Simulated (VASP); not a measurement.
# Mg (P6/mmm) in VASP: a series of runs

Mg is run at these levels: PBE; tasks: single point.

Program: VASP 6.6.1. These are calculated values, not measurements. Logs are shortened: lines on timing, memory, paths and dates and some standing lists are left out, and cuts for length are marked.

### Step 1. The cell of the first run

The structure is hexagonal, space group P6/mmm (No. 191). Conventional cell: a = 3.076 Å, b = 3.076 Å, c = 3.097 Å, α = 90.00°, β = 90.00°, γ = 120.00°. Within 4.0 Å of Mg (site symmetry 6/mmm) lie 8 Mg at 3.08 to 3.10 Å.

This isn't the form of Mg at room conditions, which is hcp.

### Step 2. Single point, PBE (atoms taken out, then relaxed in part)

INCAR

```
  PREC = Accurate
  ENCUT = 600
  EDIFF = 1E-6
  ISMEAR = 0
  SIGMA = 0.02
  LREAL = False
  LASPH = True
  NELM = 120
  ALGO = Normal
  ISIF = 2
  LWAVE = False
  LCHARG = False
  GGA = PE
  NBANDS = 7
  GGA_COMPAT = False
```

KPOINTS

```
Automatic mesh
0
Gamma
  6 6 6
```

POSCAR

```
Mg
1.0
    3.0762440042      0.0000000000      0.0000000000
   -1.5381220021      2.6641054559      0.0000000000
    0.0000000000      0.0000000000      3.0965426941
Mg
1
Direct
    0.0000000000      0.0000000000      0.5000000000
```

Potentials or basis: VASP PAW PBE potentials, release 64 (Mg).

Command:

```sh
$ cat potpaw_PBE.64/Mg/POTCAR > POTCAR
$ mpirun -np 1 vasp_std > vasp.out
```

OUTCAR:

```text
PREC = Accurate
   ENCUT = 600
   EDIFF = 1E-6
   ISMEAR = 0
   LREAL = False
   LASPH = True
   NELM = 120
   ISIF = 2
   GGA = PE

 ion  position               nearest neighbor table
   1  0.000  0.000  0.500-

  LATTYP: Found a hexagonal cell.
 ALAT       =     3.0762440042
 C/A-ratio  =     1.0065985305

  Lattice vectors:

 A1 = (   3.0762440042,   0.0000000000,   0.0000000000)
 A2 = (  -1.5381220021,   2.6641054559,   0.0000000000)
 A3 = (   0.0000000000,   0.0000000000,   3.0965426941)

Analysis of symmetry for initial positions (statically):
=====================================================================
 Subroutine PRICEL returns:
 Original cell was already a primitive cell.

 Routine SETGRP: Setting up the symmetry group for a
 hexagonal supercell.

 Subroutine GETGRP returns: Found 24 space group operations
 (whereof 24 operations were pure point group operations)
 out of a pool of 24 trial point group operations.

The static configuration has the point symmetry D_6h.

Analysis of symmetry for dynamics (positions and initial velocities):
=====================================================================
 Subroutine PRICEL returns:
 Original cell was already a primitive cell.

 Routine SETGRP: Setting up the symmetry group for a
 hexagonal supercell.

 Subroutine GETGRP returns: Found 24 space group operations
 (whereof 24 operations were pure point group operations)
 out of a pool of 24 trial point group operations.

The dynamic configuration has the point symmetry D_6h.

 Subroutine INISYM returns: Found 24 space group operations
 (whereof 24 operations are pure point group operations),
 and found     1 'primitive' translations

----------------------------------------------------------------------------------------

                                     Primitive cell

  volume of cell :      25.3775

  direct lattice vectors                    reciprocal lattice vectors
     3.076244004  0.000000000  0.000000000     0.325071743  0.187680258  0.000000000
    -1.538122002  2.664105456  0.000000000     0.000000000  0.375360517  0.000000000
     0.000000000  0.000000000  3.096542694     0.000000000  0.000000000  0.322940808

  length of vectors
     3.076244004  3.076244004  3.096542694     0.375360517  0.375360517  0.322940808

  position of ions in fractional coordinates (direct lattice)
     0.000000000  0.000000000  0.500000000

  ion indices of the primitive-cell ions
   primitive index   ion index
                 1           1

----------------------------------------------------------------------------------------

 KPOINTS: Automatic mesh

Automatic generation of k-mesh.
 Grid dimensions read from file:
 generate k-points for:    6    6    6

 Generating k-lattice:

  Cartesian coordinates                     Fractional coordinates (reciprocal lattice)
     0.054178624  0.031280043  0.000000000     0.166666667  0.000000000  0.000000000
     0.000000000  0.062560086  0.000000000     0.000000000  0.166666667  0.000000000
     0.000000000  0.000000000  0.053823468     0.000000000  0.000000000  0.166666667

  Length of vectors
     0.062560086  0.062560086  0.053823468

  Shift w.r.t. Gamma in fractional coordinates (k-lattice)
     0.000000000  0.000000000  0.000000000

 Subroutine IBZKPT returns following result:
 ===========================================

 Found     28 irreducible k-points:

 Following reciprocal coordinates:
            Coordinates               Weight
  0.000000  0.000000  0.000000      1.000000
  0.166667 -0.000000  0.000000      6.000000
  0.333333  0.000000  0.000000      6.000000
  0.500000 -0.000000  0.000000      3.000000
  0.166667  0.166667  0.000000      6.000000
  0.333333  0.166667  0.000000     12.000000
[... 16 lines left out ...]
  0.166667 -0.000000  0.500000      6.000000
  0.333333  0.000000  0.500000      6.000000
 [... further k-points ...]
   k-points           NKPTS =     28   k-points in BZ     NKDIM =     28   number of bands    NBANDS=      7
   number of dos      NEDOS =    301   number of ions     NIONS =      1
   total plane-waves  NPLWV =  21952
   dimension x,y,z NGX =    28 NGY =   28 NGZ =   28
   dimension x,y,z NGXF=    56 NGYF=   56 NGZF=   56
   ions per type =               1
   NGX,Y,Z   is equivalent  to a cutoff of  15.13, 15.13, 15.03 a.u.
   NGXF,Y,Z  is equivalent  to a cutoff of  30.26, 30.26, 30.07 a.u.
 SYSTEM =  unknown system
   PREC   = accura    normal or accurate (medium, high low for compatibility)
   ISTART =      0    job   : 0-new  1-cont  2-samecut
   ICHARG =      2    charge: 1-file 2-atom 10-const
   ISPIN  =      1    spin polarized calculation?
   LNONCOLLINEAR =      F non collinear calculations
   LSORBIT =      F    spin-orbit coupling
   LASPH  =      T    aspherical Exc in radial PAW
   ENCUT  =  600.0 eV  44.10 Ry    6.64 a.u.   6.14  6.14  6.18*2*pi/ulx,y,z
   NELM   =    120;   NELMIN=  2; NELMDL= -5     # of ELM steps
   EDIFF  = 0.1E-05   stopping-criterion for ELM
   LREAL  =      F    real-space projection
   EDIFFG = 0.1E-04   stopping-criterion for IOM
   NSW    =      0    number of steps for IOM
   IBRION =     -1    ionic relax: 0-MD 1-quasi-New 2-CG
   NFREE  =      0    steps in history (QN), initial steepest desc. (CG)
   ISIF   =      2    stress and relaxation
   ISYM   =      2    0-nonsym 1-usesym 2-fastsym
   POTIM  = 0.5000    time-step for ionic-motion
   TEBEG  =    0.0;   TEEND  =   0.0 temperature during run
   PSTRESS=    0.0 pullay stress
   NELECT =       2.0000    total number of electrons
   NUPDOWN=      -1.0000    fix difference up-down
   EMIN   =  10.00;   EMAX   =-10.00  energy-range for DOS
   EFERMI =   0.00;   METHOD = LEGACY
   ISMEAR =     0;   SIGMA  =   0.02  broadening in eV -4-tet -1-fermi 0-gaus
   EFERMI_NEDOS =   21; number of points for ismear=-14 and -15
   IALGO  =     38    algorithm
   IMIX   =      4    mixing-type and parameters
     AMIX     =   0.40;   BMIX     =  1.00
     AMIX_MAG =   1.60;   BMIX_MAG =  1.00
  volume/ion in A,a.u.               =      25.38       171.26
  Fermi-wavevector in a.u.,A,eV,Ry     =   0.701889  1.326378  6.702884  0.492648
  Thomas-Fermi vector in A             =   1.786439
   LORBIT       =      0    0 simple, 1 ext, 2 COOP (PROOUT), +10 PAW based schemes
   GGA     = PE    functional components
   LHFCALC =     F    Hartree Fock is set to
   AEXX    =    0.0000 exact exchange contribution
   IVDW    =     0    specifies the selected vdW correction
   LEPSILON=     F    determine dielectric tensor
   LRPA    =     F    only Hartree local field effects (RPA)
 non-spin polarized calculation
 Gauss-broadening in eV      SIGMA  =   0.02
  energy-cutoff  :      600.00
  volume of cell :       25.38
 maximum number of plane-waves:       865
 NGX is ok and might be reduce to    28
   NGX = 13   NGY = 13   NGZ = 13

 number of electron       2.0000000 magnetization

 Free energy of the ion-electron system (eV)
  ---------------------------------------------------
  ext. energy  EPLUGINS =         0.00000000
  ---------------------------------------------------
  free energy    TOTEN  =        -1.31099210 eV

  energy without entropy =       -1.31079576  energy(sigma->0) =       -1.31089393

 E-fermi :   2.1517     XC(G=0):  -8.1634

 val. band max:        2.1380599765   @ k =   0.5000  -0.0000   0.3333
 cond. band min:       2.2115929713   @ k =   0.3333   0.3333   0.0000
 fundamental gap:      0.0735329947
 Fermi energy:         2.1517409469

 k-point     1 :       0.0000    0.0000    0.0000
  band No.  band energies     occupation
      1      -4.4108      2.00000
      2       9.8861      0.00000
      3      10.4480      0.00000
      4      14.5267      0.00000
      5      14.5267      0.00000
      6      15.5128      0.00000
      7      15.5128      0.00000

 k-point     2 :       0.1667   -0.0000    0.0000
  band No.  band energies     occupation
      1      -3.8219      2.00000
      2       9.1018      0.00000
      3      10.7604      0.00000
      4      10.9436      0.00000
      5      12.5161      0.00000
      6      14.6691      0.00000
      7      18.5241      0.00000

 k-point     3 :       0.3333    0.0000    0.0000
  band No.  band energies     occupation
      1      -2.0765      2.00000
      2       4.6488      0.00000
      3      10.4562      0.00000
      4      11.0678      0.00000
      5      12.4342      0.00000
      6      14.7271      0.00000
      7      18.4818      0.00000

 k-point     4 :       0.5000   -0.0000    0.0000
  band No.  band energies     occupation
      1       0.5873      2.00000
      2       0.9721      2.00000
      3      10.2586      0.00000
      4      10.5844      0.00000
      5      14.6335      0.00000
      6      15.2973      0.00000
      7      16.4680      0.00000

 k-point     5 :       0.1667    0.1667    0.0000
  band No.  band energies     occupation
      1      -2.6548      2.00000
      2       7.1169      0.00000
      3       7.4785      0.00000
      4      11.9381      0.00000
      5      12.6708      0.00000
      6      17.2190      0.00000
      7      17.8181      0.00000
[... 161 lines left out ...]
 k-point    22 :       0.0000    0.0000    0.5000
  band No.  band energies     occupation
      1      -0.9240      2.00000
      2      -0.1763      2.00000
      3      16.5825      0.00000
      4      16.5825      0.00000
      5      18.0973      0.00000
      6      18.0973      0.00000
      7      18.7887      0.00000

 k-point    23 :       0.1667   -0.0000    0.5000
  band No.  band energies     occupation
      1      -0.3402      2.00000
      2       0.3745      2.00000
      3      12.4888      0.00000
      4      13.5658      0.00000
      5      15.2284      0.00000
      6      16.4230      0.00000
      7      17.5371      0.00000

 k-point    24 :       0.3333    0.0000    0.5000
  band No.  band energies     occupation
      1       1.3597      2.00000
      2       2.0258      2.00000
      3       8.0343      0.00000
      4       8.6965      0.00000
      5      14.0091      0.00000
      6      14.8172      0.00000
      7      15.9699      0.00000

 [... further k-points ...]

------------------------ aborting loop because EDIFF is reached ----------------------------------------

  FORCE on cell =-STRESS in cart. coord.  units (eV):
  Direction    XX          YY          ZZ          XY          YZ          ZX
  --------------------------------------------------------------------------------------
  -------------------------------------------------------------------------------------
  Total       -0.0169359     -0.0169359     -0.0182050      0.0000000      0.0000000      0.0000000
  in kB       -1.0692274     -1.0692274     -1.1493518      0.0000000      0.0000000      0.0000000
  external PRESSURE =      -1.0959356 kB  Pullay stress =       0.0000000 kB

 VOLUME and BASIS-vectors are now :
 -----------------------------------------------------------------------------
  energy-cutoff  :      600.00
  volume of cell :       25.38
      direct lattice vectors                 reciprocal lattice vectors
     3.076244004  0.000000000  0.000000000     0.325071743  0.187680258  0.000000000
    -1.538122002  2.664105456  0.000000000     0.000000000  0.375360517  0.000000000
     0.000000000  0.000000000  3.096542694     0.000000000  0.000000000  0.322940808

 POSITION                                       TOTAL-FORCE (eV/Angst)
 -----------------------------------------------------------------------------------
      0.00000      0.00000      1.54827         0.000000      0.000000      0.000000
 -----------------------------------------------------------------------------------
    total drift:                               -0.000000     -0.000000     -0.000000

  FREE ENERGIE OF THE ION-ELECTRON SYSTEM (eV)
  ---------------------------------------------------
  free  energy   TOTEN  =        -1.3109920992 eV

  energy  without entropy=       -1.3107957649  energy(sigma->0) =       -1.31089393
```

Wall time 7.1 s (1 thread of Intel Xeon 8259CL, shared host); peak memory 0.15 GiB.

Results:

* Free energy: -1.3110 eV
* Pressure: -0.1 GPa
* Band gap on the k mesh: zero (bands 1 and 2 overlap by 5.22 eV)

Caveat: the k points lie up to 0.39 Å⁻¹ apart, too coarse for converged energies and pressures of a metal; the cell differs from its parent crystal (atoms taken out, then relaxed in part).

### Step 3. Single point, PBE

INCAR

```
SYSTEM = Mg
ALGO = Normal
EDIFF = 1E-6
ENCUT = 600
GGA = PE
GGA_COMPAT = .FALSE.
ISIF = 2
ISMEAR = 0
LASPH = .TRUE.
LCHARG = .TRUE.
LELF = .TRUE.
LREAL = .FALSE.
LVHAR = .TRUE.
LWAVE = .FALSE.
NBANDS = 7
NELM = 120
PREC = Accurate
SIGMA = 0.02
```

KPOINTS

```
k-points
0
G
  6 6 6
  0 0 0
```

POSCAR

```
Mg
1.0
    3.0770795165      0.0000000000      0.0000000000
   -1.5385397582      2.6648290307      0.0000000000
    0.0000000000      0.0000000000      3.0977986425
Mg
1
Direct
    0.0000000000      0.0000000000      0.5000000000
```

Potentials or basis: VASP PAW PBE potentials, release 64 (Mg).

Command:

```sh
$ cat potpaw_PBE.64/Mg/POTCAR > POTCAR
$ mpirun -np 1 vasp_std > vasp.out
```

Run time: 7.8 s. Hardware: 1 thread of Intel Xeon 8259CL, shared host; peak memory 0.15 GiB.

The run converged. Its results:

| Quantity | Value |
| --- | --- |
| Free energy | -1.3110 eV |
| Pressure | -0.1 GPa |
| Band gap on the k mesh | zero (bands 1 and 2 overlap by 5.21 eV) |

Levels at points of the mesh, in eV from the Fermi level:
```
           k point  band 1  band 2  band 3  band 4  band 5  band 6
(0.00, 0.00, 0.00)   -6.56    7.73    8.29   12.37   12.37   13.35
(0.50, 0.00, 0.00)   -1.56   -1.18    8.10    8.43   12.47   13.13
(0.00, 0.00, 0.50)   -3.08   -2.33   14.42   14.42   15.94   15.94
(0.50, 0.00, 0.50)    1.33    2.33    2.83    2.99   11.43   12.10
```

Caveat: the k points lie up to 0.39 Å⁻¹ apart, too coarse for converged energies and pressures of a metal.

[end of part 1 of 2]

The gap in the log of VASP goes by the Fermi energy; the results here count the filled bands.